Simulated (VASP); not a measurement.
Input of a VASP 6.6.1 run:

Contents of POSCAR:

```
ZrB2
1.0
    3.1667074667      0.0000000000      0.0000000000
   -1.5833537333      2.7424491125      0.0000000000
    0.0000000000      0.0000000000      3.5377793339
Zr B
1 2
Direct
    0.0000000000      0.0000000000      0.0000000000
    0.3333333333      0.6666666667      0.5000000000
    0.6666666667      0.3333333333      0.5000000000
```

INCAR.step1

```
PREC = Accurate
ENCUT = 520
ISMEAR = 0
SIGMA = 0.05
LREAL = False
LASPH = True
NELM = 60
NBANDS = 16
GGA = PE
ALGO = Normal
EDIFF = 1E-4
LWAVE = True
LCHARG = False
```

Contents of INCAR.step2:

```
PREC = Accurate
ENCUT = 520
EDIFF = 1E-6
ISMEAR = 0
SIGMA = 0.05
LREAL = False
LASPH = True
NELM = 60
ALGO = Normal
ISIF = 2
LWAVE = False
LCHARG = False
METAGGA = R2SCAN
LMIXTAU = True
LUSE_VDW = True
IVDW_NL = 2
BPARAM = 11.95
CPARAM = 0.0093
NBANDS = 16
ISTART = 1
```

The input KPOINTS:

```
regular mesh
0
Gamma
  8 8 8
```

Potentials or basis: VASP PAW PBE potentials, release 64 (Zr_sv, B).

Run with:

```sh
$ cat potpaw_PBE.64/Zr_sv/POTCAR potpaw_PBE.64/B/POTCAR > POTCAR
$ cp INCAR.step1 INCAR
$ mpirun -np 1 vasp_std > vasp.out
$ cp INCAR.step2 INCAR
$ mpirun -np 1 vasp_std > vasp.out
```

Problem. What does it give for the band gap on the k mesh?

Solution. Zero (bands 9 and 10 overlap by 0.66 eV).

Problem. Estimate the pressure.

Solution. 0.3 GPa.

Stress tensor (GPa, compression positive):
```
0.23 0.00 0.00
0.00 0.23 0.00
0.00 0.00 0.32
```

Caveat: the PAW data sets were made with another functional, which shifts forces and pressure a little.

Timing: the VASP run behind this (3 atoms in its input) took 45 s of wall time on one MPI rank of Intel Xeon 6975P-C (Granite Rapids). The host was shared with other jobs.
